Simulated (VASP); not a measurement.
# Si127Se (a cell with a defect) in VASP: single point with r2SCAN

Aim: the single point of Si127Se (a cell with a defect) with r2SCAN.

All numbers are computed with VASP 6.6.1; they aren't measurements. Logs are shortened: lines on timing, memory, paths and dates and some standing lists are left out, and cuts for length are marked.

### 1 The cell of the first run

The cell holds a defect, 128 atoms: a = 15.366 Å, b = 15.366 Å, c = 15.366 Å, α = 60.00°, β = 60.00°, γ = 60.00°.

### 2 Single point, r2SCAN

Input file POSCAR:

```
Si127Se
1.0
    0.0000000000     10.8655790000     10.8655790000
   10.8655790000      0.0000000000     10.8655790000
   10.8655790000     10.8655790000      0.0000000000
Si Se
127 1
Direct
    0.9998870000      0.0000070000      0.9999720000
    0.4995820000      0.0003630000      0.0001860000
    0.0001010000      0.4998020000      0.0002140000
    0.0001380000      0.0002830000      0.4997020000
    0.2495750000      0.2498330000      0.2496490000
    0.4993850000      0.4995580000      0.0007330000
[... 120 lines left out ...]
    0.5627500000      0.8127320000      0.8126920000
    0.5005320000      0.5007540000      0.5006120000
```

Input file INCAR.step1:

```
SYSTEM = Si127Se
PREC     = Accurate       ! precision mode
ENCUT    = 440            ! plane-wave cutoff, eV
ISMEAR   = -1             ! smearing method
SIGMA    = 0.05           ! smearing width, eV
LREAL    = Auto         
LASPH    = .TRUE.         ! aspherical terms in the spheres
NELM     = 120            ! most SCF steps
NELECT   = 512.0        
ISYM     = -1           
NBANDS   = 327            ! bands
GGA      = PE             ! functional
ALGO     = Normal         ! electronic algorithm
EDIFF    = 1E-5           ! SCF threshold, eV
LWAVE    = .TRUE.         ! write WAVECAR
LCHARG   = .FALSE.        ! write CHGCAR
GGA_COMPAT= .FALSE.      
KPAR     = 1
```

Input file INCAR.step2:

```
SYSTEM = Si127Se
PREC     = Accurate       ! precision mode
ENCUT    = 440            ! plane-wave cutoff, eV
EDIFF    = 1E-6           ! SCF threshold, eV
ISMEAR   = -1             ! smearing method
SIGMA    = 0.05           ! smearing width, eV
LREAL    = Auto         
LASPH    = .TRUE.         ! aspherical terms in the spheres
NELM     = 120            ! most SCF steps
ALGO     = Normal         ! electronic algorithm
ISIF     = 2              ! what is computed and relaxed
LWAVE    = .FALSE.        ! write WAVECAR
LCHARG   = .FALSE.        ! write CHGCAR
METAGGA  = R2SCAN         ! meta-GGA
LMIXTAU  = .TRUE.       
NELECT   = 512.0        
ISYM     = -1           
NBANDS   = 327            ! bands
ISTART   = 1            
GGA_COMPAT= .FALSE.      
KPAR     = 1
```

Input file KPOINTS:

```
explicit points
1
Reciprocal
  0.25000000   0.25000000   0.25000000 1
```

Potentials or basis: VASP PAW PBE potentials, release 64 (Si, Se).

On the command line:

```bash
> cat potpaw_PBE.64/Si/POTCAR potpaw_PBE.64/Se/POTCAR > POTCAR
> cp INCAR.step1 INCAR
> mpirun -np 4 vasp_std > vasp.out
> cp INCAR.step2 INCAR
> mpirun -np 4 vasp_std > vasp.out
```

OUTCAR:

```text
SYSTEM = Si127Se
   PREC = Accurate
   ENCUT = 440
   EDIFF = 1E-6
   ISMEAR = -1
   LREAL = Auto
   LASPH = .TRUE.
   NELM = 120
   ISIF = 2
   METAGGA = R2SCAN
   NELECT = 512.0
   ISYM = -1
   ISTART = 1

 ion  position               nearest neighbor table
   1  1.000  0.000  1.000- 113 2.35  84 2.35  54 2.35  16 2.35
   2  0.500  0.000  0.000- 112 2.35  17 2.35  58 2.36  87 2.36
   3  0.000  0.500  0.000-  80 2.35  18 2.35  60 2.36 118 2.36
   4  0.000  0.000  0.500-  48 2.35  19 2.35  92 2.36 119 2.36
   5  0.250  0.250  0.250-  49 2.35 114 2.35  81 2.35  20 2.35
   6  0.499  0.500  0.001-  82 2.35 115 2.35  62 2.36  21 2.36
[... 120 lines left out ...]
 127  0.563  0.813  0.813-  15 2.35  42 2.35  71 2.35 111 2.35
 128  0.501  0.501  0.501-  27 2.51 122 2.51  89 2.51  56 2.51

IMPORTANT INFORMATION: All symmetrisations will be switched off!
NOSYMM: (Re-)initialisation of all symmetry stuff for point group C_1.

----------------------------------------------------------------------------------------

                                     Primitive cell

  volume of cell :    2565.5981

  direct lattice vectors                    reciprocal lattice vectors
     0.000000000 10.865579000 10.865579000    -0.046016876  0.046016876  0.046016876
    10.865579000  0.000000000 10.865579000     0.046016876 -0.046016876  0.046016876
    10.865579000 10.865579000  0.000000000     0.046016876  0.046016876 -0.046016876

  length of vectors
    15.366249185 15.366249185 15.366249185     0.079703567  0.079703567  0.079703567

  position of ions in fractional coordinates (direct lattice)
     0.999887000  0.000007000  0.999972000
     0.499582000  0.000363000  0.000186000
     0.000101000  0.499802000  0.000214000
     0.000138000  0.000283000  0.499702000
     0.249575000  0.249833000  0.249649000
     0.499385000  0.499558000  0.000733000
[... 120 lines left out ...]
     0.562750000  0.812732000  0.812692000
     0.500532000  0.500754000  0.500612000

  ion indices of the primitive-cell ions
   primitive index   ion index
                 1           1
                 2           2
                 3           3
                 4           4
                 5           5
                 6           6
[... 120 lines left out ...]
               127         127
               128         128

----------------------------------------------------------------------------------------

 KPOINTS: explicit points

Read explicit list of k-points.

 Found      1 k-points:
   k-points           NKPTS =      1   k-points in BZ     NKDIM =      1   number of bands    NBANDS=    328
   number of dos      NEDOS =    301   number of ions     NIONS =    128
   total plane-waves  NPLWV = ******
   dimension x,y,z NGX =   108 NGY =  108 NGZ =  108
   dimension x,y,z NGXF=   216 NGYF=  216 NGZF=  216
   ions per type =             127   1
   NGX,Y,Z   is equivalent  to a cutoff of  11.68, 11.68, 11.68 a.u.
   NGXF,Y,Z  is equivalent  to a cutoff of  23.37, 23.37, 23.37 a.u.
 SYSTEM =  Si127Se
   PREC   = accura    normal or accurate (medium, high low for compatibility)
   ISTART =      1    job   : 0-new  1-cont  2-samecut
   ICHARG =      0    charge: 1-file 2-atom 10-const
   ISPIN  =      1    spin polarized calculation?
   LNONCOLLINEAR =      F non collinear calculations
   LSORBIT =      F    spin-orbit coupling
   LASPH  =      T    aspherical Exc in radial PAW
   ENCUT  =  440.0 eV  32.34 Ry    5.69 a.u.  26.28 26.28 26.28*2*pi/ulx,y,z
   NELM   =    120;   NELMIN=  2; NELMDL=  0     # of ELM steps
   EDIFF  = 0.1E-05   stopping-criterion for ELM
   LREAL  =      T    real-space projection
   EDIFFG = 0.1E-04   stopping-criterion for IOM
   NSW    =      0    number of steps for IOM
   IBRION =     -1    ionic relax: 0-MD 1-quasi-New 2-CG
   NFREE  =      0    steps in history (QN), initial steepest desc. (CG)
   ISIF   =      2    stress and relaxation
   ISYM   =     -1    0-nonsym 1-usesym 2-fastsym
   POTIM  = 0.5000    time-step for ionic-motion
   TEBEG  =    0.0;   TEEND  =   0.0 temperature during run
   PSTRESS=    0.0 pullay stress
   NELECT =     512.0000    total number of electrons
   NUPDOWN=      -1.0000    fix difference up-down
   EMIN   =  10.00;   EMAX   =-10.00  energy-range for DOS
   EFERMI =   0.00;   METHOD = LEGACY
   ISMEAR =    -1;   SIGMA  =   0.05  broadening in eV -4-tet -1-fermi 0-gaus
   EFERMI_NEDOS =   21; number of points for ismear=-14 and -15
   IALGO  =     38    algorithm
   IMIX   =      4    mixing-type and parameters
     AMIX     =   0.40;   BMIX     =  1.00
     AMIX_MAG =   1.60;   BMIX_MAG =  1.00
  volume/ion in A,a.u.               =      20.04       135.26
  Fermi-wavevector in a.u.,A,eV,Ry     =   0.956684  1.807871 12.452660  0.915245
  Thomas-Fermi vector in A             =   2.085634
   LORBIT       =      0    0 simple, 1 ext, 2 COOP (PROOUT), +10 PAW based schemes
   METAGGA = R2SCAN    functional components
   LHFCALC =     F    Hartree Fock is set to
   AEXX    =    0.0000 exact exchange contribution
   IVDW    =     0    specifies the selected vdW correction
   LEPSILON=     F    determine dielectric tensor
   LRPA    =     F    only Hartree local field effects (RPA)
 non-spin polarized calculation
  energy-cutoff  :      440.00
  volume of cell :     2565.60
 maximum number of plane-waves:     53803
 NGX is ok and might be reduce to   108

 number of electron     512.0000012 magnetization

 Free energy of the ion-electron system (eV)
  ---------------------------------------------------
  ext. energy  EPLUGINS =         0.00000000
  ---------------------------------------------------
  free energy    TOTEN  =     -1134.61572702 eV

  energy without entropy =    -1134.60541903  energy(sigma->0) =    -1134.61057302

 E-fermi :   5.9062     XC(G=0):  -9.8322

 val. band max:        5.6329084250   @ k =   0.2500   0.2500   0.2500
 cond. band min:       6.1446431406   @ k =   0.2500   0.2500   0.2500
 fundamental gap:      0.5117347156
 Fermi energy:         5.9061968049

 k-point     1 :       0.2500    0.2500    0.2500
  band No.  band energies     occupation
      1      -9.9914      2.00000
      2      -6.6649      2.00000
      3      -6.2636      2.00000
      4      -6.0357      2.00000
      5      -6.0356      2.00000
      6      -5.9333      2.00000
[... 260 lines left out ...]
    267       7.1530      0.00000
    268       7.1530      0.00000
 [bands above 268 left out]

------------------------ aborting loop because EDIFF is reached ----------------------------------------

  FORCE on cell =-STRESS in cart. coord.  units (eV):
  Direction    XX          YY          ZZ          XY          YZ          ZX
  --------------------------------------------------------------------------------------
  -------------------------------------------------------------------------------------
  Total       -6.2471735     -6.2403423     -6.2428725     -9.0320151     -9.0319003     -9.0453529
  in kB       -3.9012658     -3.8969997     -3.8985798     -5.6403574     -5.6402857     -5.6486866
  external PRESSURE =      -3.8989484 kB  Pullay stress =       0.0000000 kB

 VOLUME and BASIS-vectors are now :
 -----------------------------------------------------------------------------
  energy-cutoff  :      440.00
  volume of cell :     2565.60
      direct lattice vectors                 reciprocal lattice vectors
     0.000000000 10.865579000 10.865579000    -0.046016876  0.046016876  0.046016876
    10.865579000  0.000000000 10.865579000     0.046016876 -0.046016876  0.046016876
    10.865579000 10.865579000  0.000000000     0.046016876  0.046016876 -0.046016876

 POSITION                                       TOTAL-FORCE (eV/Angst)
 -----------------------------------------------------------------------------------
     10.86535     21.72963     10.86443         0.001081      0.002125      0.002785
      0.00597      5.43027      5.43219        -0.005497      0.004910      0.001512
      5.43296      0.00342      5.43174         0.002768     -0.006504      0.004269
      5.43263      5.43105      0.00457         0.003332      0.003884     -0.005161
      5.42716      5.42436      5.42636         0.004533      0.006904      0.003387
      5.43595      5.43407     10.85409         0.002578      0.003052      0.023489
[... 120 lines left out ...]
     17.66117     14.94497     14.94541        -0.004442     -0.009212     -0.007101
     10.88042     10.87801     10.87955        -0.010868     -0.004408     -0.008161
 -----------------------------------------------------------------------------------
    total drift:                               -0.003951      0.004866      0.001947

  FREE ENERGIE OF THE ION-ELECTRON SYSTEM (eV)
  ---------------------------------------------------
  free  energy   TOTEN  =     -1134.6157270154 eV

  energy  without entropy=    -1134.6054190270  energy(sigma->0) =    -1134.61057302
```

Wall time 13 min (4 MPI ranks of Intel Xeon 6975P-C (Granite Rapids), shared host); peak memory 0.95 GiB.

Results:

```
Free energy   : -1134.6157 eV
Largest force : 0.036 eV/Å
```

Forces in eV/Å, atoms in the order of the input:
```
Si   0.001  0.002  0.003
Si  -0.005  0.005  0.002
Si   0.003 -0.007  0.004
Si   0.003  0.004 -0.005
Si   0.005  0.007  0.003
Si   0.003  0.003  0.023
Si   0.004  0.024  0.003
Si   0.003  0.005  0.001
Si   0.022  0.003  0.002
Si   0.001  0.004  0.000
Si   0.003  0.003  0.002
Si   0.000  0.004 -0.001
Si   0.000  0.000  0.001
Si  -0.001  0.002  0.002
Si   0.003  0.006  0.001
Si   0.000 -0.004 -0.001
Si   0.004 -0.007 -0.007
Si  -0.006  0.003 -0.008
Si  -0.006 -0.008  0.003
Si  -0.001 -0.002 -0.001
Si  -0.010 -0.013 -0.030
Si  -0.011 -0.032 -0.012
Si   0.009 -0.003  0.001
Si  -0.028 -0.014 -0.012
Si   0.002  0.007  0.000
Si   0.001  0.000  0.008
Si  -0.005 -0.007 -0.005
Si  -0.004 -0.008 -0.006
Si  -0.004 -0.007 -0.003
Si  -0.006 -0.004 -0.004
Si  -0.001 -0.005 -0.001
Si   0.002  0.003  0.003
Si  -0.001  0.000  0.006
Si  -0.002  0.011  0.007
Si   0.003  0.001  0.007
Si   0.010 -0.001  0.005
Si   0.003  0.001  0.005
Si   0.000  0.002 -0.001
Si   0.009  0.006 -0.001
Si   0.006  0.007  0.032
Si  -0.001  0.001  0.004
Si  -0.005  0.006  0.007
Si   0.005 -0.002 -0.012
Si   0.006 -0.004  0.005
Si  -0.001  0.005 -0.013
Si  -0.003 -0.004  0.028
Si   0.009  0.006 -0.001
Si   0.001 -0.002  0.000
Si   0.001  0.001 -0.001
Si   0.005 -0.006 -0.004
Si   0.002  0.002 -0.007
Si  -0.008  0.006 -0.005
Si   0.000  0.003 -0.006
Si  -0.003 -0.003 -0.001
Si  -0.004 -0.003  0.015
Si  -0.004 -0.006  0.013
Si   0.000  0.003 -0.006
Si   0.014  0.000 -0.009
Si  -0.010 -0.011  0.008
Si   0.000  0.015 -0.009
Si  -0.013 -0.007  0.010
Si  -0.007 -0.005 -0.025
Si  -0.008 -0.007 -0.004
Si   0.003  0.000  0.004
Si  -0.001  0.002 -0.001
Si  -0.002  0.005  0.013
Si   0.001  0.005  0.002
Si   0.001  0.001  0.003
Si   0.009  0.006 -0.002
Si   0.005 -0.003  0.007
Si  -0.004  0.006  0.010
Si   0.001  0.003  0.003
Si   0.008  0.029  0.009
Si   0.005 -0.017  0.000
Si  -0.001  0.001  0.002
Si   0.008  0.005 -0.003
Si  -0.003 -0.017  0.008
Si  -0.004  0.030 -0.002
Si   0.006 -0.004  0.010
Si   0.000  0.003  0.000
Si   0.000 -0.001 -0.001
Si   0.005 -0.003 -0.008
Si   0.000 -0.002 -0.003
Si  -0.002  0.000 -0.004
Si  -0.006 -0.004  0.005
Si  -0.005  0.016 -0.006
Si   0.016 -0.006 -0.002
Si  -0.003 -0.004 -0.001
Si  -0.009  0.012 -0.006
Si  -0.010  0.010 -0.015
Si   0.002 -0.006 -0.002
Si  -0.001 -0.007  0.014
Si  -0.014  0.007 -0.009
Si  -0.005 -0.024 -0.007
Si  -0.009 -0.001 -0.012
Si   0.002  0.003  0.002
Si   0.000  0.003 -0.001
Si   0.005 -0.001 -0.002
Si   0.007 -0.003  0.008
Si   0.007  0.010 -0.003
Si  -0.002  0.006  0.004
Si   0.006 -0.004  0.004
Si   0.006  0.008 -0.006
Si   0.007  0.001  0.001
Si   0.005  0.002  0.002
Si   0.031  0.007  0.005
Si  -0.013  0.006 -0.004
Si  -0.012 -0.002  0.004
Si   0.031 -0.002 -0.005
Si   0.005  0.000 -0.002
Si  -0.004  0.010  0.006
Si  -0.001 -0.001  0.001
Si  -0.002 -0.006 -0.003
Si  -0.003 -0.002 -0.001
Si  -0.006  0.003 -0.006
Si  -0.005 -0.008  0.005
Si   0.014 -0.006 -0.003
Si  -0.010  0.014  0.002
Si  -0.007 -0.003  0.017
Si  -0.009  0.001  0.000
Si  -0.007 -0.001  0.002
Si   0.013 -0.010 -0.007
Si   0.007 -0.010 -0.013
Si   0.006 -0.014 -0.009
Si  -0.026 -0.008 -0.005
Si  -0.008  0.000  0.001
Si  -0.004 -0.009 -0.007
Se  -0.011 -0.004 -0.008
```

Levels at points of the mesh, in eV from the Fermi level:
| k point | band 253 | band 254 | band 255 | band 256 | band 257 | band 258 | band 259 | band 260 |
| --- | --- | --- | --- | --- | --- | --- | --- | --- |
| (0.25, 0.25, 0.25) | -0.74 | -0.68 | -0.27 | -0.27 | 0.24 | 0.77 | 0.77 | 0.86 |

Caveat: the cell carries a net charge on a neutralising background, which shifts energy and pressure; the cell is charged against a uniform background, so pressure and absolute levels hang on convention; the PAW data sets were made with another functional, which shifts forces and pressure a little.
